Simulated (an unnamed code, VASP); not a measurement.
# VO2: VASP beside the unnamed code

Contents of INCAR:

```
SYSTEM = VO2
AGGAC = 0.0
ALDAC = 0.0
ALGO = Normal
EDIFF = 1E-6
ENCUT = 600
GGA = PE
GGA_COMPAT = .False.
ISIF = 2
ISMEAR = -1
ISPIN = 2
LASPH = .True.
LCHARG = .True.
LELF = .True.
LMAXMIX = 4
LORBIT = 11
LREAL = .False.
LVHAR = .True.
LWAVE = .False.
MAGMOM = 2 2 0 0 0 0
NBANDS = 38
NELM = 200
PREC = Accurate
SIGMA = 0.05
```

KPOINTS

```
k-points
0
Gamma
  6 6 9
  0 0 0
```

POSCAR

```
VO2
1.0
    4.4769514558      0.0000000000      0.0000000000
    0.0000000000      4.4769514558      0.0000000000
    0.0000000000      0.0000000000      3.0240168340
V O
2 4
Direct
    0.5000000000      0.5000000000      0.5000000000
    0.0000000000      0.0000000000      0.0000000000
    0.2003580000      0.7996420000      0.5000000000
    0.7996420000      0.2003580000      0.5000000000
    0.7003580000      0.7003580000      0.0000000000
    0.2996420000      0.2996420000      0.0000000000
```

The input input.yaml:

```yaml
crystal:
  lattice:
    - [4.4769514558, 0.0, 0.0]
    - [0.0, 4.4769514558, 0.0]
    - [0.0, 0.0, 3.024016834]
  atoms:
    - { symbol: V, position: [0.5, 0.5, 0.5], spin: 2.0 }
    - { symbol: V, position: [0.0, 0.0, 0.0], spin: 2.0 }
    - { symbol: O, position: [0.200358, 0.799642, 0.5] }
    - { symbol: O, position: [0.799642, 0.200358, 0.5] }
    - { symbol: O, position: [0.700358, 0.700358, 0.0] }
    - { symbol: O, position: [0.299642, 0.299642, 0.0] }
hamiltonian:
  xc: { exchange: pbe, correlation: none }
  pseudopotentials: { kind: paw }
magnetization:
  spin_polarized: true
kpoints:
  mp_grid: { grid: [6, 6, 9] }
scf:
  occupations: { method: fermi_dirac, width: 0.05 }
output:
  forces: true
  stress: true
  eigenvalues: true
```

Alike in both runs: task single point; functional PBE exchange alone; k mesh 6 × 6 × 9; occupations fermi-dirac, width 0.05 eV; collinear spin.

|  | VASP | unnamed code |
| --- | --- | --- |
| version | VASP 6.6.1 | unnamed code |
| potentials or method | VASP PAW PBE potentials, release 64 (V_sv, O) | unnamed-code PAW |
| plane-wave cutoff (eV) | 600 | 420 |
| valence electrons in the cell | 50 | 50 |

```tsv
	VASP	unnamed code	unnamed code less VASP
gap on the k mesh at the Fermi level (eV)	none	none	-
pressure (GPa)	17.2	16.5	-0.66
traceless stress, the component that is largest in VASP (GPa)	-9.93	-10.00	-0.065
rms of the force components (eV/Å)	0.069	0.062	-0.0062
net moment per atom (μB)	0.33	0.33	0.000
size of the moment on the site where the two differ most (μB)	1.13	0.89	-0.245
```

VASP's potentials were made for PBE, not for PBE exchange alone. Site moments also hang on the region over which each program counts them. Atom by atom the forces differ by 0.006 eV/Å (rms over components). A gap of «none» marks a metal or a gap that the smearing closes.

Time and hardware:

|  | VASP | unnamed code |
| --- | --- | --- |
| wall time | not given | 7.9 s |
| run on | 1 core | 2 threads |
| processor | Intel Xeon Platinum 8259CL (Skylake/Cascade Lake) | Arm Neoverse V2 |
| launch command | `mpirun -np 1 vasp_std > vasp.out` | `dft run input.yaml --threads 2 --pin off --max-ram 5120MiB --backend cpu --events-out ev --progress --plain --runs-dir out` |

Each time is that of a single run on a shared host, so it is rough. A run may also have computed things that aren't shown. The unnamed code was a development build. These times show the scale of the cost.
